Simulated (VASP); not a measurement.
# MnS (Fm-3m) in VASP: notebook, part 2 of 2

VASP 6.6.1. Earlier steps stand in the parts before.

## (3) Relaxation of cell and atoms, PBE

This run uses another cell than the first one, of 12.91 Å³/atom.

Input file INCAR:

```
SYSTEM = MnS
ALGO = Normal
EDIFF = 1E-7
EDIFFG = -0.002
ENCUT = 500
GGA = PE
GGA_COMPAT = .False.
IBRION = 2
ISIF = 3
ISMEAR = 0
LASPH = .True.
LCHARG = .False.
LREAL = .False.
LWAVE = .False.
NELM = 120
NELMIN = 4
NSW = 100
PREC = Accurate
SIGMA = 0.1
```

Input file KPOINTS:

```
k-points
0
Gamma
  16 16 16
  0 0 0
```

Input file POSCAR:

```
MnS
1.0
    0.0000000000      2.3456649581      2.3456649581
    2.3456649581      0.0000000000      2.3456649581
    2.3456649581      2.3456649581      0.0000000000
Mn S
1 1
Direct
    0.0000000000      0.0000000000      0.0000000000
    0.5000000000      0.5000000000      0.5000000000
```

Potentials or basis: VASP PAW PBE potentials, release 64 (Mn_pv, S).

Launch:

```console
> cat potpaw_PBE.64/Mn_pv/POTCAR potpaw_PBE.64/S/POTCAR > POTCAR
> mpirun -np 1 vasp_std > vasp.out
```

OUTCAR:

```text
SYSTEM = MnS
   EDIFF = 1E-7
   EDIFFG = -0.002
   ENCUT = 500
   GGA = PE
   IBRION = 2
   ISIF = 3
   ISMEAR = 0
   LASPH = .True.
   LREAL = .False.
   NELM = 120
   NELMIN = 4
   NSW = 100
   PREC = Accurate

 ion  position               nearest neighbor table
   1  0.000  0.000  0.000-   2 2.35   2 2.35   2 2.35   2 2.35   2 2.35   2 2.35
   2  0.500  0.500  0.500-   1 2.35   1 2.35   1 2.35   1 2.35   1 2.35   1 2.35

  LATTYP: Found a face centered cubic cell.
 ALAT       =     4.6913299162

  Lattice vectors:

 A1 = (   0.0000000000,   2.3456649581,   2.3456649581)
 A2 = (   2.3456649581,   0.0000000000,   2.3456649581)
 A3 = (   2.3456649581,   2.3456649581,   0.0000000000)

Analysis of symmetry for initial positions (statically):
=====================================================================
 Subroutine PRICEL returns:
 Original cell was already a primitive cell.

 Routine SETGRP: Setting up the symmetry group for a
 face centered cubic supercell.

 Subroutine GETGRP returns: Found 48 space group operations
 (whereof 48 operations were pure point group operations)
 out of a pool of 48 trial point group operations.

The static configuration has the point symmetry O_h .

Analysis of symmetry for dynamics (positions and initial velocities):
=====================================================================
 Subroutine PRICEL returns:
 Original cell was already a primitive cell.

 Routine SETGRP: Setting up the symmetry group for a
 face centered cubic supercell.

[... 149 lines left out ...]
  ext. energy  EPLUGINS =         0.00000000
  ---------------------------------------------------
  free energy    TOTEN  =       -12.83589097 eV

  energy without entropy =      -12.79500522  energy(sigma->0) =      -12.81544809

 E-fermi :  10.0188     XC(G=0): -12.3458

 val. band max:       10.0186776907   @ k =  -0.4375   0.5000   0.0625
 cond. band min:      10.0220369828   @ k =  -0.4375   0.2500   0.1250
 fundamental gap:      0.0033592921
 Fermi energy:        10.0187971761

 k-point     1 :       0.0000    0.0000    0.0000
  band No.  band energies     occupation
      1     -37.9190      2.00000
      2     -37.9190      2.00000
      3     -37.9190      2.00000
      4      -6.4882      2.00000
      5       8.2509      2.00000
      6       8.2509      2.00000
      7       8.2509      2.00000
      8       8.3461      2.00000
      9       8.3461      2.00000
     10       8.3461      2.00000
     11       8.5101      2.00000
     12       8.5102      2.00000
     13      15.5024      0.00000
[... 439 lines left out ...]
--------------------------------------- Ionic step        3  -------------------------------------------

 number of electron      18.9999990 magnetization

 Free energy of the ion-electron system (eV)
  ---------------------------------------------------
  ext. energy  EPLUGINS =         0.00000000
  ---------------------------------------------------
  free energy    TOTEN  =       -12.83592706 eV

  energy without entropy =      -12.79498856  energy(sigma->0) =      -12.81545781

 E-fermi :   9.9945     XC(G=0): -12.3368

 val. band max:        9.9942109437   @ k =  -0.3750   0.2500   0.0000
 cond. band min:       9.9946582995   @ k =  -0.4375   0.5000   0.0625
 fundamental gap:      0.0004473558
 Fermi energy:         9.9945216854

 k-point     1 :       0.0000    0.0000    0.0000
  band No.  band energies     occupation
      1     -37.9423      2.00000
      2     -37.9423      2.00000
      3     -37.9423      2.00000
      4      -6.4988      2.00000
      5       8.2266      2.00000
      6       8.2266      2.00000
      7       8.2266      2.00000
      8       8.3275      2.00000
      9       8.3275      2.00000
     10       8.3275      2.00000
     11       8.4908      2.00000
     12       8.4908      2.00000
     13      15.4587      0.00000
[... 397 lines left out ...]
  FREE ENERGIE OF THE ION-ELECTRON SYSTEM (eV)
  ---------------------------------------------------
  free  energy   TOTEN  =       -12.8359270625 eV

  energy  without entropy=      -12.7949885578  energy(sigma->0) =      -12.81545781

 reached required accuracy - stopping structural energy minimisation
```

OSZICAR:

```text
N       E                     dE             d eps       ncg     rms          rms(c)
DAV:   1     0.144322097489E+03    0.14432E+03   -0.10768E+04  3799   0.158E+03
[... 28 lines left out ...]
DAV:   1    -0.128366721701E+02   -0.76984E-03   -0.10742E-02  3820   0.164E+00    0.251E-01
DAV:   2    -0.128367904982E+02   -0.11833E-03   -0.10678E-02  3855   0.145E+00    0.223E-01
DAV:   3    -0.128359419424E+02    0.84856E-03   -0.29888E-03  3820   0.769E-01    0.383E-02
DAV:   4    -0.128359278828E+02    0.14060E-04   -0.17156E-04  3780   0.980E-02    0.218E-02
DAV:   5    -0.128359266316E+02    0.12513E-05   -0.46832E-06  4563   0.255E-02    0.154E-02
DAV:   6    -0.128359270665E+02   -0.43494E-06   -0.13202E-06  4265   0.981E-03    0.216E-03
DAV:   7    -0.128359270625E+02    0.40513E-08   -0.12150E-07  2984   0.322E-03
   3 F= -.12835927E+02 E0= -.12815458E+02  d E =-.360929E-04
```

CONTCAR:

```text
MnS
   1.00000000000000
     0.0000000000000000    2.3469820552020018    2.3469820552020018
     2.3469820552020018   -0.0000000000000000    2.3469820552020018
     2.3469820552020018    2.3469820552020018   -0.0000000000000000
  Mn              S
     1     1
Direct
     0.0000000000000000    0.0000000000000000    0.0000000000000000
     0.5000000000000000    0.5000000000000000    0.5000000000000000

  0.00000000E+00  0.00000000E+00  0.00000000E+00
  0.00000000E+00  0.00000000E+00  0.00000000E+00
```

Wall time 62 s (1 thread of Intel Xeon 8481C, shared host); peak memory 0.18 GiB.

Results:

```yaml
Free_energy: -12.8359 eV
Relaxed_volume: 12.93 Å³/atom
Relaxed_cell: a = 3.319 Å, b = 3.319 Å, c = 3.319 Å, α = 60.00°, β = 60.00°, γ = 60.00°
Space_group_after_relaxing_to_0.1_Å: Fm-3m (No. 225)
Energy_gained_by_relaxing: 0.0 meV/atom
Ionic_steps: 3
Pressure_after_relaxing: 0.0 GPa
Band_gap_on_the_k_mesh: zero (an odd number of electrons rules out a gap without spin polarisation)
```

Final structure:
```
CELL_PARAMETERS angstrom
0.00000 2.34698 2.34698
2.34698 0.00000 2.34698
2.34698 2.34698 0.00000
ATOMIC_POSITIONS crystal
Mn 0.00000 0.00000 0.00000
S 0.50000 0.50000 0.50000
```

Caveat: an odd number of electrons without spin polarisation forces a metal; a magnetic or distorted state may lie lower; the run has no spin polarisation; semilocal functionals often make such compounds metallic where correlation or magnetic order opens a gap, which also shifts bond lengths. With open d or f shells a metallic result of PBE can be an artefact of self-interaction; +U or a hybrid may open a gap.

## (4) Single point, PBE

This run uses another cell than the first one, of 12.91 Å³/atom.

Input file INCAR:

```
PREC = Accurate
ENCUT = 500
EDIFF = 1E-6
ISMEAR = 0
SIGMA = 0.1
LREAL = False
LASPH = True
NELM = 120
ALGO = Normal
ISIF = 2
LWAVE = False
LCHARG = False
GGA = PE
NBANDS = 16
GGA_COMPAT = False
```

Input file KPOINTS:

```
Automatic mesh
0
Gamma
  6 6 6
```

POSCAR is that of step 3.

Launch:

```console
> cat potpaw_PBE.64/Mn_pv/POTCAR potpaw_PBE.64/S/POTCAR > POTCAR
> mpirun -np 1 vasp_std > vasp.out
```

Wall time 5.3 s (1 thread of Intel Xeon 8481C, shared host); peak memory 0.13 GiB.

It converged, with:

```yaml
Free_energy: -12.8253 eV
Pressure: 0.1 GPa
Band_gap_on_the_k_mesh: zero (an odd number of electrons rules out a gap without spin polarisation)
```

Levels at points of the mesh, in eV from the Fermi level:
```tsv
k point	band 6	band 7	band 8	band 9	band 10	band 11	band 12	band 13
(0.00, 0.00, 0.00)	-1.76	-1.76	-1.67	-1.67	-1.67	-1.50	-1.50	5.49
(0.50, 0.00, 0.00)	-4.99	-4.99	-0.31	-0.31	0.17	3.36	3.36	3.69
(0.50, 0.50, 0.00)	-3.95	-3.95	-3.09	-0.91	0.01	0.01	0.69	3.02
```

Caveat: the k points lie up to 0.39 Å⁻¹ apart, too coarse for converged energies and pressures of a metal; an odd number of electrons without spin polarisation forces a metal; a magnetic or distorted state may lie lower; the run has no spin polarisation; semilocal functionals often make such compounds metallic where correlation or magnetic order opens a gap, which also shifts bond lengths.

## (5) The runs side by side

```csv
task,cell,k mesh,gap on the mesh (eV),pressure (GPa)
single point,"a = 3.683 Å, angles 60.0°, 2 atoms",6 × 6 × 6,none,-23.2
relaxation of cell and atoms,"relaxed from a = 3.317 Å, angles 60.0°, 2 atoms",16 × 16 × 16,none,0.0
single point,"a = 3.317 Å, angles 60.0°, 2 atoms",6 × 6 × 6,none,0.1
```

Alike in all rows: level PBE; potentials or basis VASP PAW PBE potentials, release 64 (Mn_pv, S); no spin polarisation; cutoff (eV) 500; smearing gaussian 0.1 eV.

Caveats: some runs use coarse meshes; an odd number of electrons without spin polarisation forces a metal; a magnetic or distorted state may lie lower; the run has no spin polarisation; semilocal functionals often make such compounds metallic where correlation or magnetic order opens a gap, which also shifts bond lengths; the cell stands under tension (at least some runs).

Absolute energies hang on the potentials; compare differences alone.
